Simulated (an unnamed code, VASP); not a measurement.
Given: the input of a run of VASP 6.6.1 on SBr3.

INCAR

```
SYSTEM = SBr3
PREC = Accurate ; ENCUT = 520
EDIFF = 1E-7 ; ISMEAR = -1
SIGMA = 0.05 ; LREAL = .FALSE.
LASPH = .TRUE. ; NELM = 100
ALGO = Normal ; ISIF = 2
LWAVE = .FALSE. ; LCHARG = .FALSE.
GGA = PE ; NBANDS = 22
```

File KPOINTS:

```
Automatic mesh
0
G
  10 10 10
  0 0 0
```

The input POSCAR:

```
SBr3
1.0
   -1.9018850422      1.9018850422      7.9548661379
    1.9018850422     -1.9018850422      7.9548661379
    1.9018850422      1.9018850422     -7.9548661379
Br S
3 1
Direct
    0.5000000000      0.5000000000      0.0000000000
    0.2500000000      0.7500000000      0.5000000000
    0.7500000000      0.2500000000      0.5000000000
    0.0000000000      0.0000000000      0.0000000000
```

Potentials or basis: VASP PAW PBE potentials, release 64 (Br, S).

Run with:

```bash
$ cat potpaw_PBE.64/Br/POTCAR potpaw_PBE.64/S/POTCAR > POTCAR
$ mpirun -np 1 vasp_std > vasp.out
```

Task: Translate it to the unnamed code. Potentials there: unnamed-code PAW.

Result: As run (the cutoff follows the program's own potentials):

Contents of input.yaml:

```yaml
crystal:
  lattice:
    - [-1.9018850422, 1.9018850422, 7.9548661379]
    - [1.9018850422, -1.9018850422, 7.9548661379]
    - [1.9018850422, 1.9018850422, -7.9548661379]
  atoms:
    - { symbol: Br, position: [0.5, 0.5, 0.0] }
    - { symbol: Br, position: [0.25, 0.75, 0.5] }
    - { symbol: Br, position: [0.75, 0.25, 0.5] }
    - { symbol: S, position: [0.0, 0.0, 0.0] }
hamiltonian:
  xc: pbe
  pseudopotentials: { kind: paw }
kpoints:
  mp_grid: { grid: [10, 10, 10] }
scf:
  occupations: { method: fermi_dirac, width: 0.05 }
output:
  forces: true
  stress: true
  eigenvalues: true
```

Potentials or basis: unnamed-code PAW.

The run is started by

```console
$ dft run input.yaml --threads 2 --pin off --max-ram 5120MiB --backend cpu --events-out ev --progress --plain --runs-dir out
```

Both were run:

|  | VASP | unnamed code | unnamed code less VASP |
| --- | --- | --- | --- |
| gap on the k mesh at the Fermi level (eV) | none | none | - |
| pressure (GPa) | 2.7 | 2.7 | +0.01 |
| traceless stress, the component that is largest in VASP (GPa) | -2.34 | -2.34 | +0.002 |

A gap of «none» marks a metal or a gap that the smearing closes. With one functional, cell and mesh, what is left measures potentials, basis and numerics.

Time and hardware:

- unnamed code: 4.9 s of wall time on 2 threads of an Arm Neoverse V2, started by `dft run input.yaml --threads 2 --pin off --max-ram 5120MiB --backend cpu --events-out ev --progress --plain --runs-dir out`.

Each time is that of a single run on a shared host, so it is rough. A run may also have computed things that aren't shown. The unnamed code was a development build.
